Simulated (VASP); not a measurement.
Input of a VASP 6.6.1 run:

Contents of INCAR:

```
SYSTEM = Ti3SnO8
PREC = Accurate
ENCUT = 520
EDIFF = 1E-6
ISMEAR = 0
SIGMA = 0.1
LREAL = .FALSE.
LASPH = .TRUE.
NELM = 60
ALGO = Normal
ISIF = 2
LWAVE = .FALSE.
LCHARG = .FALSE.
GGA = PE
NBANDS = 61
```

Contents of KPOINTS:

```
regular mesh
0
G
  4 4 2
  0 0 0
```

Contents of POSCAR:

```
Ti3SnO8
1.0
    3.8393653094     -0.0002353550     -0.0007608356
   -0.0002329465      3.8409248394     -0.0031341508
   -0.0020018128     -0.0082381260     10.0393689100
Ti Sn O
3 1 8
Direct
    0.4995802062      0.5002998771      0.5000694091
    0.9995637828      0.4981701346      0.2627384818
    0.5008850837      0.0006325324      0.7371980265
    0.0002742906     -0.0003493272      0.0000127466
   -0.0000364192      0.4984690382      0.4599114217
    0.5001787150     -0.0002029537      0.9391180788
   -0.0005210448      0.0008085851      0.2166582286
    0.4996468298      0.5003629376      0.6974497743
    0.0003499399      0.4999886305      0.0608636750
    0.5004393254     -0.0003292778      0.5401244380
   -0.0001011770      0.0006669137      0.7832898519
    0.4997404678      0.5014829097      0.3025658675
```

Potentials or basis: VASP PAW PBE potentials, release 64 (Ti_sv, Sn_d, O).

Command:

```console
$ cat potpaw_PBE.64/Ti_sv/POTCAR potpaw_PBE.64/Sn_d/POTCAR potpaw_PBE.64/O/POTCAR > POTCAR
$ mpirun -np 1 vasp_std > vasp.out
```

Problem. Predict the largest force.

Solution. 0.029 eV/Å.

Problem. Estimate the pressure.

Solution. 0.6 GPa.

Forces on the atoms (eV/Å):
```
Ti   0.002 -0.002 -0.005
Ti   0.000  0.006 -0.021
Ti  -0.002  0.001  0.022
Sn  -0.001 -0.001  0.004
O   -0.001  0.001  0.029
O    0.000 -0.001 -0.001
O    0.002 -0.005  0.014
O    0.000 -0.001  0.024
O   -0.001  0.000 -0.001
O   -0.001  0.001 -0.029
O    0.002  0.000 -0.013
O    0.000 -0.001 -0.022
```

Timing: the PBE single point behind this (12 atoms in its input) needed 4.9 min (wall time) on one MPI rank of virtual AMD Turin. The host was shared with other jobs, which can slow a run.
